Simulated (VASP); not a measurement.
# WS2 in VASP: single point with LDA

Aim: the single point of WS2 with LDA.

Program: VASP 6.6.1. These are calculated values, not measurements. Logs are shortened: lines on timing, memory, paths and dates and some standing lists are left out, and cuts for length are marked.

**1. The cell of the first run**

The cell holds a sheet with vacuum, 3 atoms: a = 3.170 Å, b = 3.170 Å, c = 17.140 Å, α = 90.00°, β = 90.00°, γ = 120.00°.

**2. Single point, LDA**

INCAR reads:

```
ALGO = Normal ; DIPOL = 0.5 0.5 0.500
EDIFF = 1E-6 ; ENCUT = 400
GGA_COMPAT = False ; IDIPOL = 3
ISIF = 2 ; ISMEAR = 0
LASPH = True ; LCHARG = False
LDIPOL = True ; LREAL = False
LWAVE = False ; NBANDS = 20
NELM = 120 ; NELMDL = -8
PREC = Accurate ; SIGMA = 0.03
```

KPOINTS reads:

```
k-points
0
Gamma
  12 12 1
```

POSCAR reads:

```
WS2
1.0
    3.1700000000      0.0000000000      0.0000000000
   -1.5850000000      2.7453005300      0.0000000000
    0.0000000000      0.0000000000     17.1400000000
S W
2 1
Direct
    0.6666670000      0.3333330000      0.4084014002
    0.6666670000      0.3333330000      0.5915985998
    0.3333330000      0.6666670000      0.5000000000
```

Potentials or basis: VASP PAW LDA potentials, release 64 (S, W_sv).

The run is started by

```bash
cat potpaw_LDA.64/S/POTCAR potpaw_LDA.64/W_sv/POTCAR > POTCAR
mpirun -np 1 vasp_std > vasp.out
```

OUTCAR:

```text
EDIFF = 1E-6
   ENCUT = 400
   ISIF = 2
   ISMEAR = 0
   LASPH = True
   LREAL = False
   NELM = 120
   NELMDL = -8
   PREC = Accurate

 ion  position               nearest neighbor table
   1  0.667  0.333  0.408-   3 2.41   3 2.41   3 2.41
   2  0.667  0.333  0.592-   3 2.41   3 2.41   3 2.41
   3  0.333  0.667  0.500-   1 2.41   2 2.41   1 2.41   2 2.41   1 2.41   2 2.41

  LATTYP: Found a hexagonal cell.
 ALAT       =     3.1700000000
 C/A-ratio  =     5.4069400631

  Lattice vectors:

 A1 = (   3.1700000000,   0.0000000000,   0.0000000000)
 A2 = (  -1.5850000000,   2.7453005300,   0.0000000000)
 A3 = (   0.0000000000,   0.0000000000,  17.1400000000)

Analysis of symmetry for initial positions (statically):
=====================================================================
 Subroutine PRICEL returns:
 Original cell was already a primitive cell.

 Routine SETGRP: Setting up the symmetry group for a
 hexagonal supercell.

 Subroutine GETGRP returns: Found 12 space group operations
 (whereof 12 operations were pure point group operations)
 out of a pool of 24 trial point group operations.

The static configuration has the point symmetry D_3h.

Analysis of symmetry for dynamics (positions and initial velocities):
=====================================================================
 Subroutine PRICEL returns:
 Original cell was already a primitive cell.

 Routine SETGRP: Setting up the symmetry group for a
 hexagonal supercell.

 Subroutine GETGRP returns: Found 12 space group operations
 (whereof 12 operations were pure point group operations)
 out of a pool of 24 trial point group operations.

The dynamic configuration has the point symmetry D_3h.

 Subroutine INISYM returns: Found 12 space group operations
 (whereof 12 operations are pure point group operations),
 and found     1 'primitive' translations

----------------------------------------------------------------------------------------

                                     Primitive cell

  volume of cell :     149.1626

  direct lattice vectors                    reciprocal lattice vectors
     3.170000000  0.000000000  0.000000000     0.315457413  0.182129422  0.000000000
    -1.585000000  2.745300530  0.000000000     0.000000000  0.364258845  0.000000000
     0.000000000  0.000000000 17.140000000     0.000000000  0.000000000  0.058343057

  length of vectors
     3.170000000  3.170000000 17.140000000     0.364258845  0.364258845  0.058343057

  position of ions in fractional coordinates (direct lattice)
     0.666667000  0.333333000  0.408401400
     0.666667000  0.333333000  0.591598600
     0.333333000  0.666667000  0.500000000

  ion indices of the primitive-cell ions
   primitive index   ion index
                 1           1
                 2           2
                 3           3

----------------------------------------------------------------------------------------

 KPOINTS: k-points

Automatic generation of k-mesh.
 Grid dimensions read from file:
 generate k-points for:   12   12    1

 Generating k-lattice:

  Cartesian coordinates                     Fractional coordinates (reciprocal lattice)
     0.026288118  0.015177452  0.000000000     0.083333333  0.000000000  0.000000000
     0.000000000  0.030354904  0.000000000     0.000000000  0.083333333  0.000000000
     0.000000000  0.000000000  0.058343057     0.000000000  0.000000000  1.000000000

  Length of vectors
     0.030354904  0.030354904  0.058343057

  Shift w.r.t. Gamma in fractional coordinates (k-lattice)
     0.000000000  0.000000000  0.000000000

 Subroutine IBZKPT returns following result:
 ===========================================

 Found     19 irreducible k-points:

 Following reciprocal coordinates:
            Coordinates               Weight
  0.000000  0.000000  0.000000      1.000000
  0.083333  0.000000  0.000000      6.000000
  0.166667  0.000000  0.000000      6.000000
  0.250000  0.000000  0.000000      6.000000
  0.333333 -0.000000  0.000000      6.000000
  0.416667  0.000000  0.000000      6.000000
[... 11 lines left out ...]
  0.333333  0.250000  0.000000     12.000000
  0.333333  0.333333  0.000000      2.000000
   k-points           NKPTS =     19   k-points in BZ     NKDIM =     19   number of bands    NBANDS=     20
   number of dos      NEDOS =    301   number of ions     NIONS =      3
   total plane-waves  NPLWV =  64512
   dimension x,y,z NGX =    24 NGY =   24 NGZ =  112
   dimension x,y,z NGXF=    48 NGYF=   48 NGZF=  224
   ions per type =               2   1
   NGX,Y,Z   is equivalent  to a cutoff of  12.59, 12.59, 10.86 a.u.
   NGXF,Y,Z  is equivalent  to a cutoff of  25.17, 25.17, 21.73 a.u.
 SYSTEM =  unknown system
   PREC   = accura    normal or accurate (medium, high low for compatibility)
   ISTART =      0    job   : 0-new  1-cont  2-samecut
   ICHARG =      2    charge: 1-file 2-atom 10-const
   ISPIN  =      1    spin polarized calculation?
   LNONCOLLINEAR =      F non collinear calculations
   LSORBIT =      F    spin-orbit coupling
   LASPH  =      T    aspherical Exc in radial PAW
   ENCUT  =  400.0 eV  29.40 Ry    5.42 a.u.   5.17  5.17 27.95*2*pi/ulx,y,z
   NELM   =    120;   NELMIN=  2; NELMDL= -8     # of ELM steps
   EDIFF  = 0.1E-05   stopping-criterion for ELM
   LREAL  =      F    real-space projection
   EDIFFG = 0.1E-04   stopping-criterion for IOM
   NSW    =      0    number of steps for IOM
   IBRION =     -1    ionic relax: 0-MD 1-quasi-New 2-CG
   NFREE  =      0    steps in history (QN), initial steepest desc. (CG)
   ISIF   =      2    stress and relaxation
   ISYM   =      2    0-nonsym 1-usesym 2-fastsym
   POTIM  = 0.5000    time-step for ionic-motion
   TEBEG  =    0.0;   TEEND  =   0.0 temperature during run
   PSTRESS=    0.0 pullay stress
   NELECT =      26.0000    total number of electrons
   NUPDOWN=      -1.0000    fix difference up-down
   EMIN   =  10.00;   EMAX   =-10.00  energy-range for DOS
   EFERMI =   0.00;   METHOD = LEGACY
   ISMEAR =     0;   SIGMA  =   0.03  broadening in eV -4-tet -1-fermi 0-gaus
   EFERMI_NEDOS =   21; number of points for ismear=-14 and -15
   IALGO  =     38    algorithm
   IMIX   =      4    mixing-type and parameters
     AMIX     =   0.40;   BMIX     =  1.00
     AMIX_MAG =   1.60;   BMIX_MAG =  1.00
  volume/ion in A,a.u.               =      49.72       335.53
  Fermi-wavevector in a.u.,A,eV,Ry     =   0.914491  1.728137 11.378460  0.836293
  Thomas-Fermi vector in A             =   2.039124
   LORBIT       =      0    0 simple, 1 ext, 2 COOP (PROOUT), +10 PAW based schemes
   GGA     = CA    functional components
   LHFCALC =     F    Hartree Fock is set to
   AEXX    =    0.0000 exact exchange contribution
   IVDW    =     0    specifies the selected vdW correction
   LEPSILON=     F    determine dielectric tensor
   LRPA    =     F    only Hartree local field effects (RPA)
 non-spin polarized calculation
 Gauss-broadening in eV      SIGMA  =   0.03
  energy-cutoff  :      400.00
  volume of cell :      149.16
 maximum number of plane-waves:      2734
 NGX is ok and might be reduce to    24

 number of electron      25.9999996 magnetization

 dipolmoment           0.000000      0.000000     -0.000000 electrons x Angstroem

 Free energy of the ion-electron system (eV)
  ---------------------------------------------------
  ext. energy  EPLUGINS =         0.00000000
  ---------------------------------------------------
  free energy    TOTEN  =       -26.12382900 eV

  energy without entropy =      -26.12382900  energy(sigma->0) =      -26.12382900

 E-fermi :  -1.0624     XC(G=0):  -4.6127

 val. band max:       -1.4440065087   @ k =   0.3333   0.3333   0.0000
 cond. band min:       0.4146632680   @ k =   0.3333   0.3333   0.0000
 fundamental gap:      1.8586697767
 Fermi energy:        -1.0623972058

 k-point     1 :       0.0000    0.0000    0.0000
  band No.  band energies     occupation
      1     -74.9768      2.00000
      2     -39.4919      2.00000
      3     -39.3158      2.00000
      4     -39.3158      2.00000
      5     -16.1245      2.00000
      6     -14.4722      2.00000
[... 12 lines left out ...]
     19       4.2354      0.00000
     20       4.2943      0.00000

 k-point     2 :       0.0833    0.0000    0.0000
  band No.  band energies     occupation
      1     -74.9756      2.00000
      2     -39.4875      2.00000
      3     -39.3401      2.00000
      4     -39.3214      2.00000
      5     -16.0074      2.00000
      6     -14.4293      2.00000
[... 12 lines left out ...]
     19       4.3726      0.00000
     20       4.6307      0.00000

 k-point     3 :       0.1667    0.0000    0.0000
  band No.  band energies     occupation
      1     -74.9722      2.00000
      2     -39.4756      2.00000
      3     -39.4060      2.00000
      4     -39.3368      2.00000
      5     -15.6738      2.00000
      6     -14.3076      2.00000
[... 12 lines left out ...]
     19       4.7639      0.00000
     20       5.4858      0.00000

 k-point     4 :       0.2500    0.0000    0.0000
  band No.  band energies     occupation
      1     -74.9676      2.00000
      2     -39.4948      2.00000
      3     -39.4593      2.00000
      4     -39.3577      2.00000
      5     -15.1774      2.00000
      6     -14.1286      2.00000
[... 314 lines left out ...]
 k-point    18 :       0.3333    0.2500    0.0000
  band No.  band energies     occupation
      1     -74.9568      2.00000
      2     -39.6077      2.00000
      3     -39.5020      2.00000
      4     -39.4206      2.00000
      5     -13.7100      2.00000
      6     -13.5818      2.00000
[... 12 lines left out ...]
     19       6.3308      0.00000
     20       7.6395      0.00000

 k-point    19 :       0.3333    0.3333    0.0000
  band No.  band energies     occupation
      1     -74.9562      2.00000
      2     -39.5795      2.00000
      3     -39.5450      2.00000
      4     -39.4184      2.00000
      5     -13.6138      2.00000
      6     -13.5382      2.00000
[... 12 lines left out ...]
     19       5.6760      0.00000
     20       7.8134      0.00000

------------------------ aborting loop because EDIFF is reached ----------------------------------------

 vacuum level on the upper side and lower side of the slab       (xc-potential included)        -0.158        -0.158

  FORCE on cell =-STRESS in cart. coord.  units (eV):
  Direction    XX          YY          ZZ          XY          YZ          ZX
  --------------------------------------------------------------------------------------
  -------------------------------------------------------------------------------------
  Total       -1.8607866     -1.8607866     -1.5013019      0.0000000      0.0000000      0.0000000
  in kB      -19.9869800    -19.9869800    -16.1257021      0.0000000      0.0000000      0.0000000
  external PRESSURE =     -18.6998874 kB  Pullay stress =       0.0000000 kB

 VOLUME and BASIS-vectors are now :
 -----------------------------------------------------------------------------
  energy-cutoff  :      400.00
  volume of cell :      149.16
      direct lattice vectors                 reciprocal lattice vectors
     3.170000000  0.000000000  0.000000000     0.315457413  0.182129422  0.000000000
    -1.585000000  2.745300530  0.000000000     0.000000000  0.364258845  0.000000000
     0.000000000  0.000000000 17.140000000     0.000000000  0.000000000  0.058343057

 POSITION                                       TOTAL-FORCE (eV/Angst)
 -----------------------------------------------------------------------------------
      1.58500      0.91510      7.00000        -0.000000      0.000000      0.469544
      1.58500      0.91510     10.14000        -0.000000      0.000000     -0.469544
     -0.00000      1.83020      8.57000         0.000000     -0.000000      0.000000
 -----------------------------------------------------------------------------------
    total drift:                                0.000169     -0.000098      0.000000

  FREE ENERGIE OF THE ION-ELECTRON SYSTEM (eV)
  ---------------------------------------------------
  free  energy   TOTEN  =       -26.1238289966 eV

  energy  without entropy=      -26.1238289966  energy(sigma->0) =      -26.12382900

 vacuum level on the upper side and lower side of the slab         4.369         4.369
```

It took 43 s on 1 thread of Intel Xeon (Emerald Rapids), shared host; peak memory 0.2 GiB.

What came out:

```yaml
Free_energy: -26.1238 eV
Largest_force: 0.470 eV/Å
Band_gap_on_the_k_mesh: 1.86 eV
```

Forces on the atoms (eV/Å):
```
S    0.000  0.000  0.470
S    0.000  0.000 -0.470
W    0.000  0.000  0.000
```

Caveat: spin-orbit coupling is left out, which moves the levels of the heavy elements.
